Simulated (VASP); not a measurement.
# TiSi64 (a cell with a defect) in VASP: single point with PBEsol

Aim: the single point of TiSi64 (a cell with a defect) with PBEsol.

Program: VASP 6.6.1. These are calculated values, not measurements. Logs are shortened: lines on timing, memory, paths and dates and some standing lists are left out, and cuts for length are marked.

## 1. The cell of the first run

The cell holds a defect, 65 atoms: a = 10.866 Å, b = 10.866 Å, c = 10.866 Å, α = 90.00°, β = 90.00°, γ = 90.00°.

## 2. Single point, PBEsol

Contents of INCAR:

```
SYSTEM = TiSi64
PREC = Accurate
ENCUT = 400
EDIFF = 1E-6
ISMEAR = -1
SIGMA = 0.05
LREAL = Auto
LASPH = .True.
NELM = 120
ALGO = Normal
ISIF = 2
LWAVE = .False.
LCHARG = .False.
GGA = PS
NBANDS = 172
NELECT = 266.0
GGA_COMPAT = .False.
```

Contents of KPOINTS:

```
regular mesh
0
Gamma
  1 1 1
  0 0 0
```

Contents of POSCAR:

```
TiSi64
1.0
   10.8655790000      0.0000000000      0.0000000000
    0.0000000000     10.8655790000      0.0000000000
    0.0000000000      0.0000000000     10.8655790000
Si Ti
64 1
Direct
    0.9990200000      0.9998900000      0.9989000000
    0.9965400000      0.9959300000      0.4978600000
    0.9999900000      0.4995000000      0.9998600000
    0.9994600000      0.5017800000      0.5009500000
    0.4979900000      0.9959300000      0.9964200000
    0.5014100000      0.9962400000      0.5012800000
    0.5010800000      0.5017800000      0.9993300000
    0.5016700000      0.5123000000      0.5015500000
    0.1233300000      0.1263500000      0.1232000000
    0.1173000000      0.1152200000      0.6303200000
    0.1260700000      0.6220900000      0.1259400000
    0.1230800000      0.6286300000      0.6247700000
    0.6304500000      0.1152200000      0.1171700000
    0.6231200000      0.1277500000      0.6230000000
    0.6249000000      0.6286200000      0.1229500000
    0.6292600000      0.6274000000      0.6291300000
    0.2504500000      0.2493700000      0.9998200000
    0.2330600000      0.2466100000      0.5106900000
    0.2488200000      0.7493000000      0.0021000000
    0.2492600000      0.7513900000      0.4998800000
    0.7502700000      0.2503100000      0.9988700000
    0.7518300000      0.2487600000      0.4978800000
    0.7506200000      0.7516700000      0.9978000000
    0.7500200000      0.7507000000      0.5000800000
    0.3768300000      0.3763500000      0.1228800000
    0.3640200000      0.3785100000      0.6416400000
    0.3746300000      0.8744000000      0.1246800000
    0.3748300000      0.8737200000      0.6254500000
    0.8758400000      0.3748000000      0.1244400000
    0.8748900000      0.3757400000      0.6242600000
    0.8769100000      0.8734400000      0.1240800000
    0.8726000000      0.8758000000      0.6258800000
    0.2455700000      0.9976900000      0.2454500000
    0.2499400000      0.9964800000      0.7516300000
    0.2517100000      0.4973600000      0.2515900000
    0.2443900000      0.5098900000      0.7574100000
    0.7517500000      0.9964800000      0.2498100000
    0.7487700000      0.0030100000      0.7486400000
    0.7575400000      0.5098900000      0.2442600000
    0.7515100000      0.4987600000      0.7513800000
    0.3731600000      0.1127800000      0.3730200000
    0.3737500000      0.1233400000      0.8752500000
    0.3734300000      0.6288700000      0.3733100000
    0.3768400000      0.6291800000      0.8781600000
    0.8753800000      0.1233400000      0.3736300000
    0.8748400000      0.1256100000      0.8747100000
    0.8782900000      0.6291800000      0.3767100000
    0.8758100000      0.6252200000      0.8756800000
    0.9999500000      0.2493700000      0.2503300000
    0.9990000000      0.2503100000      0.7501400000
    0.0022300000      0.7493000000      0.2486900000
    0.9979300000      0.7516700000      0.7504900000
    0.5108200000      0.2466100000      0.2329300000
    0.4980100000      0.2487600000      0.7517000000
    0.5000100000      0.7513900000      0.2491300000
    0.5002000000      0.7507000000      0.7498900000
    0.1230100000      0.3763500000      0.3767000000
    0.1245700000      0.3748000000      0.8757100000
    0.1248100000      0.8744100000      0.3745100000
    0.1242100000      0.8734400000      0.8767800000
    0.6417700000      0.3785000000      0.3639000000
    0.6243800000      0.3757400000      0.8747600000
    0.6255800000      0.8737200000      0.3747000000
    0.6260100000      0.8758000000      0.8724800000
    0.4374300000      0.3125100000      0.4373000000
```

Potentials or basis: VASP PAW PBE potentials, release 64 (Si, Ti_sv).

The run is started by

```
> cat potpaw_PBE.64/Si/POTCAR potpaw_PBE.64/Ti_sv/POTCAR > POTCAR
> mpirun -np 1 vasp_gam > vasp.out
```

OUTCAR:

```text
SYSTEM = TiSi64
   PREC = Accurate
   ENCUT = 400
   EDIFF = 1E-6
   ISMEAR = -1
   LREAL = Auto
   LASPH = .True.
   NELM = 120
   ISIF = 2
   GGA = PS
   NELECT = 266.0

 ion  position               nearest neighbor table
   1  0.999  1.000  0.999-  31 2.34  60 2.34  46 2.35   9 2.35
   2  0.997  0.996  0.498-  32 2.33  45 2.34  10 2.34  59 2.34
   3  1.000  0.499  1.000-  29 2.34  58 2.34  48 2.35  11 2.35
   4  0.999  0.502  0.501-  47 2.34  57 2.34  30 2.35  12 2.35
   5  0.498  0.996  0.996-  64 2.33  42 2.34  13 2.34  27 2.34
   6  0.501  0.996  0.501-  28 2.34  63 2.34  41 2.34  14 2.35
   7  0.501  0.502  0.999-  44 2.34  25 2.34  62 2.35  15 2.35
   8  0.502  0.512  0.502-  16 2.33  43 2.34  65 2.38  26 2.58  61 2.58
   9  0.123  0.126  0.123-  33 2.34  17 2.34  49 2.34   1 2.35
  10  0.117  0.115  0.630-  18 2.30   2 2.34  34 2.34  50 2.35
  11  0.126  0.622  0.126-  19 2.35  51 2.35   3 2.35  35 2.36
  12  0.123  0.629  0.625-  36 2.34  20 2.35  52 2.35   4 2.35
  13  0.630  0.115  0.117-  53 2.30   5 2.34  37 2.34  21 2.35
  14  0.623  0.128  0.623-  54 2.35  22 2.35   6 2.35  38 2.36
  15  0.625  0.629  0.123-  39 2.34  55 2.35  23 2.35   7 2.35
  16  0.629  0.627  0.629-   8 2.33  40 2.34  24 2.34  56 2.34
  17  0.250  0.249  1.000-   9 2.34  42 2.35  58 2.36  25 2.36
[... 32 lines left out ...]
  50  0.999  0.250  0.750-  46 2.34  10 2.35  30 2.36  58 2.36
  51  0.002  0.749  0.249-  47 2.33  59 2.34  11 2.35  31 2.35
  52  0.998  0.752  0.750-  48 2.34  12 2.35  32 2.35  60 2.35
  53  0.511  0.247  0.233-  13 2.30  25 2.35  65 2.47  61 2.47  41 2.58
  54  0.498  0.249  0.752-  42 2.34  14 2.35  26 2.35  62 2.36
  55  0.500  0.751  0.249-  27 2.34  43 2.34  63 2.34  15 2.35
  56  0.500  0.751  0.750-  28 2.34  44 2.34  16 2.34  64 2.34
  57  0.123  0.376  0.377-   4 2.34  35 2.35  18 2.35  49 2.36
  58  0.125  0.375  0.876-   3 2.34  36 2.35  17 2.36  50 2.36
  59  0.125  0.874  0.375-  20 2.34   2 2.34  33 2.34  51 2.34
  60  0.124  0.873  0.877-   1 2.34  34 2.35  19 2.35  52 2.35
  61  0.642  0.379  0.364-  39 2.30  22 2.35  65 2.47  53 2.47   8 2.58
  62  0.624  0.376  0.875-  40 2.34   7 2.35  21 2.36  54 2.36
  63  0.626  0.874  0.375-  24 2.34   6 2.34  55 2.34  37 2.35
  64  0.626  0.876  0.872-   5 2.33  56 2.34  38 2.35  23 2.35
  65  0.437  0.313  0.437-  41 2.38   8 2.38  18 2.47  53 2.47  61 2.47  26 2.47

  LATTYP: Found a simple cubic cell.
 ALAT       =    10.8655790000

  Lattice vectors:

 A1 = (  10.8655790000,   0.0000000000,   0.0000000000)
 A2 = (   0.0000000000,  10.8655790000,   0.0000000000)
 A3 = (   0.0000000000,   0.0000000000,  10.8655790000)

Analysis of symmetry for initial positions (statically):
=====================================================================
 Subroutine PRICEL returns:
 Original cell was already a primitive cell.

 Routine SETGRP: Setting up the symmetry group for a
 simple cubic supercell.

[... 231 lines left out ...]
   NELECT =     266.0000    total number of electrons
   NUPDOWN=      -1.0000    fix difference up-down
   EMIN   =  10.00;   EMAX   =-10.00  energy-range for DOS
   EFERMI =   0.00;   METHOD = LEGACY
   ISMEAR =    -1;   SIGMA  =   0.05  broadening in eV -4-tet -1-fermi 0-gaus
   EFERMI_NEDOS =   21; number of points for ismear=-14 and -15
   IALGO  =     38    algorithm
   IMIX   =      4    mixing-type and parameters
     AMIX     =   0.40;   BMIX     =  1.00
     AMIX_MAG =   1.60;   BMIX_MAG =  1.00
  volume/ion in A,a.u.               =      19.74       133.18
  Fermi-wavevector in a.u.,A,eV,Ry     =   0.968982  1.831111 12.774873  0.938927
  Thomas-Fermi vector in A             =   2.098997
   LORBIT       =      0    0 simple, 1 ext, 2 COOP (PROOUT), +10 PAW based schemes
   GGA     = PS    functional components
   LHFCALC =     F    Hartree Fock is set to
   AEXX    =    0.0000 exact exchange contribution
   IVDW    =     0    specifies the selected vdW correction
   LEPSILON=     F    determine dielectric tensor
   LRPA    =     F    only Hartree local field effects (RPA)
 non-spin polarized calculation
  energy-cutoff  :      400.00
  volume of cell :     1282.80
 maximum number of plane-waves:     11564
 NGX is ok and might be reduce to    70

 number of electron     265.9999965 magnetization

 Free energy of the ion-electron system (eV)
  ---------------------------------------------------
  ext. energy  EPLUGINS =         0.00000000
  ---------------------------------------------------
  free energy    TOTEN  =      -379.25459489 eV

  energy without entropy =     -379.09172592  energy(sigma->0) =     -379.17316040

 E-fermi :   6.1820     XC(G=0):  -9.5841

 val. band max:        6.1433963242   @ k =   0.0000   0.0000   0.0000
 cond. band min:       6.2590160528   @ k =   0.0000   0.0000   0.0000
 fundamental gap:      0.1156197285
 Fermi energy:         6.1819751280

 k-point     1 :       0.0000    0.0000    0.0000
  band No.  band energies     occupation
      1     -50.5870      2.00000
      2     -27.3278      2.00000
      3     -26.9702      2.00000
      4     -26.9026      2.00000
      5      -6.0449      2.00000
      6      -4.9770      2.00000
[... 137 lines left out ...]
    144       6.9444      0.00000
    145       6.9755      0.00000
 [bands above 145 left out]

------------------------ aborting loop because EDIFF is reached ----------------------------------------

  FORCE on cell =-STRESS in cart. coord.  units (eV):
  Direction    XX          YY          ZZ          XY          YZ          ZX
  --------------------------------------------------------------------------------------
  -------------------------------------------------------------------------------------
  Total       -5.0417422     -2.9621618     -5.0417148      0.9900750      0.9914621     -3.4886199
  in kB       -6.2969841     -3.6996508     -6.2969498      1.2365739      1.2383063     -4.3571811
  external PRESSURE =      -5.4311949 kB  Pullay stress =       0.0000000 kB

 VOLUME and BASIS-vectors are now :
 -----------------------------------------------------------------------------
  energy-cutoff  :      400.00
  volume of cell :     1282.80
      direct lattice vectors                 reciprocal lattice vectors
    10.865579000  0.000000000  0.000000000     0.092033752  0.000000000  0.000000000
     0.000000000 10.865579000  0.000000000     0.000000000  0.092033752  0.000000000
     0.000000000  0.000000000 10.865579000     0.000000000  0.000000000  0.092033752

 POSITION                                       TOTAL-FORCE (eV/Angst)
 -----------------------------------------------------------------------------------
     10.85493     10.86438     10.85363         0.010256      0.064148      0.008672
     10.82798     10.82136      5.40954         0.024935      0.041664      0.004893
     10.86547      5.42736     10.86406         0.022082     -0.035092      0.022128
     10.85971      5.45213      5.44311         0.028509     -0.016593      0.030991
      5.41095     10.82136     10.82668         0.003835      0.041918      0.024047
      5.44811     10.82472      5.44670         0.023688      0.127365      0.023450
[... 57 lines left out ...]
      6.80196      9.51607      9.48000         0.013938     -0.087435     -0.068535
      4.75293      3.39560      4.75152         0.001210      0.001204      0.000897
 -----------------------------------------------------------------------------------
    total drift:                                0.002688     -0.003027     -0.003006

  FREE ENERGIE OF THE ION-ELECTRON SYSTEM (eV)
  ---------------------------------------------------
  free  energy   TOTEN  =      -379.2545948862 eV

  energy  without entropy=     -379.0917259212  energy(sigma->0) =     -379.17316040
```

It took 5.9 min on 1 thread of Intel Xeon 8481C, shared host; peak memory 0.74 GiB.

Results:

```yaml
Free_energy: -379.2546 eV
Largest_force: 0.427 eV/Å
```

Forces in eV/Å, atoms in the order of the input:
```
Si   0.010  0.064  0.009
Si   0.025  0.042  0.005
Si   0.022 -0.035  0.022
Si   0.029 -0.017  0.031
Si   0.004  0.042  0.024
Si   0.024  0.127  0.023
Si   0.030 -0.017  0.029
Si   0.267  0.196  0.267
Si  -0.020  0.008 -0.019
Si   0.112  0.033 -0.063
Si  -0.030 -0.090 -0.030
Si  -0.038 -0.030 -0.033
Si  -0.062  0.034  0.113
Si  -0.016 -0.028 -0.017
Si  -0.033 -0.029 -0.038
Si  -0.135 -0.214 -0.134
Si   0.009  0.100 -0.017
Si   0.112  0.037  0.042
Si  -0.014  0.088  0.068
Si   0.022  0.018  0.061
Si   0.016  0.089  0.011
Si  -0.039  0.099  0.044
Si  -0.007  0.043  0.001
Si   0.028  0.051  0.018
Si  -0.044 -0.099  0.039
Si  -0.042 -0.038 -0.112
Si  -0.020 -0.051 -0.028
Si  -0.060 -0.017 -0.022
Si  -0.011 -0.089 -0.015
Si   0.019 -0.101 -0.008
Si  -0.003 -0.043  0.008
Si  -0.067 -0.087  0.015
Si   0.135  0.214  0.134
Si   0.033  0.030  0.038
Si   0.017  0.028  0.016
Si   0.061 -0.034 -0.114
Si   0.039  0.030  0.034
Si   0.029  0.090  0.029
Si  -0.114 -0.035  0.062
Si   0.019 -0.008  0.020
Si  -0.268 -0.197 -0.268
Si  -0.030  0.015 -0.029
Si  -0.024 -0.127 -0.025
Si  -0.003 -0.041 -0.024
Si  -0.030  0.015 -0.032
Si  -0.021  0.036 -0.021
Si  -0.025 -0.041 -0.003
Si  -0.009 -0.064 -0.009
Si  -0.018  0.099  0.008
Si   0.011  0.089  0.016
Si   0.069  0.089 -0.014
Si   0.001  0.043 -0.007
Si   0.042  0.037  0.112
Si   0.042  0.100 -0.039
Si   0.061  0.017  0.022
Si   0.020  0.051  0.029
Si   0.038 -0.099 -0.043
Si  -0.016 -0.089 -0.010
Si  -0.028 -0.053 -0.020
Si   0.007 -0.042 -0.002
Si  -0.111 -0.036 -0.043
Si  -0.007 -0.101  0.019
Si  -0.022 -0.018 -0.060
Si   0.014 -0.087 -0.069
Ti   0.001  0.001  0.001
```

Caveat: the k points lie up to 0.58 Å⁻¹ apart; the cell carries a net charge on a neutralising background, which shifts energy and pressure; the cell is charged against a uniform background, so pressure and absolute levels hang on convention; the PAW data sets were made with another functional, which shifts forces and pressure a little.
